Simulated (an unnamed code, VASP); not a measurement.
## One calculation of MnSe, two programs

File INCAR:

```
SYSTEM = MnSe
PREC = Accurate
ENCUT = 600
EDIFF = 1E-6
ISMEAR = 0
SIGMA = 0.1
LREAL = .FALSE.
LASPH = .TRUE.
NELM = 150
ALGO = Normal
ISIF = 3
LWAVE = .FALSE.
LCHARG = .FALSE.
ISPIN = 2
MAGMOM = 4.22 0.11
LORBIT = 11
LMAXMIX = 4
IBRION = 2
NSW = 100
EDIFFG = -0.005
```

KPOINTS

```
regular mesh
0
G
  14 14 14
  0 0 0
```

The input POSCAR:

```
MnSe
1.0
    0.0000000000      2.5837721525      2.5837721525
    2.5837721525      0.0000000000      2.5837721525
    2.5837721525      2.5837721525      0.0000000000
Mn Se
1 1
Direct
    0.0000000000      0.0000000000      0.0000000000
    0.5000000000      0.5000000000      0.5000000000
```

Input for the unnamed code:

```yaml
crystal:
  lattice:
    - [0.0, 2.5837721525, 2.5837721525]
    - [2.5837721525, 0.0, 2.5837721525]
    - [2.5837721525, 2.5837721525, 0.0]
  atoms:
    - { symbol: Mn, position: [0.0, 0.0, 0.0], spin: 4.22 }
    - { symbol: Se, position: [0.5, 0.5, 0.5], spin: 0.11 }
basis:
  ecutwfc: 420
kpoints:
  mp_grid: { grid: [14, 14, 14] }
hamiltonian:
  xc: lda
scf:
  occupations: { method: gaussian, width: 0.1 }
output:
  forces: true
  stress: true
  eigenvalues: true
  populations: true
magnetization:
  spin_polarized: true
relax:
  adjacent_minimum: "off"
  f_tol: 0.005
  max_steps: 80
  cell: { stress_tol: 0.05 }
```

Alike in both runs: task relaxation of cell and atoms; functional LDA; k mesh 14 × 14 × 14; occupations gaussian, width 0.1 eV; collinear spin.

```csv
,VASP,unnamed code
version,VASP 6.6.1,unnamed code
potentials or method,"VASP PAW LDA potentials, release 64 (Mn_pv, Se)","scalar-relativistic, plane waves, PAW"
plane-wave cutoff (eV),600,420
valence electrons in the cell,19,31
```

The unnamed code gave:

* gap on the k mesh at the Fermi level, each at its own relaxed structure (eV): none
* net moment per atom (μB): 1.97
* size of the moment on the site where the two differ most (μB): 3.57
* relaxed volume (Å³/atom): 16.64
* relaxed length of the cell vector where the two differ most in proportion (Å): 3.611

Question: Estimate VASP's values.

Answer: gap on the k mesh at the Fermi level, each at its own relaxed structure (eV): none; net moment per atom (μB): 1.92; size of the moment on the site where the two differ most (μB): 3.55; relaxed volume (Å³/atom): 16.53; relaxed length of the cell vector where the two differ most in proportion (Å): 3.602.

LDA's correlation is that of Perdew and Zunger in VASP and of Perdew and Wang (1992) in the unnamed code. Site moments also hang on the region over which each program counts them. A gap of «none» marks a metal or a gap that the smearing closes. VASP's potentials hold 19 valence electrons a cell and the unnamed code's 31, so a difference there can come from the potentials and not from the codes.

Cost of the runs:

- unnamed code: 50 s of wall time on 1 thread of an Arm Neoverse V2, started by `dft run input.yaml --threads 1 --pin off --max-ram 3072MiB --backend cpu --events-out ev --progress --plain --runs-dir out`.

Each time is that of a single run on a host shared with other jobs, which can slow it. The unnamed code's time covers its whole relaxation, of 5 steps. The unnamed code was a development build. These times show the scale of the cost.
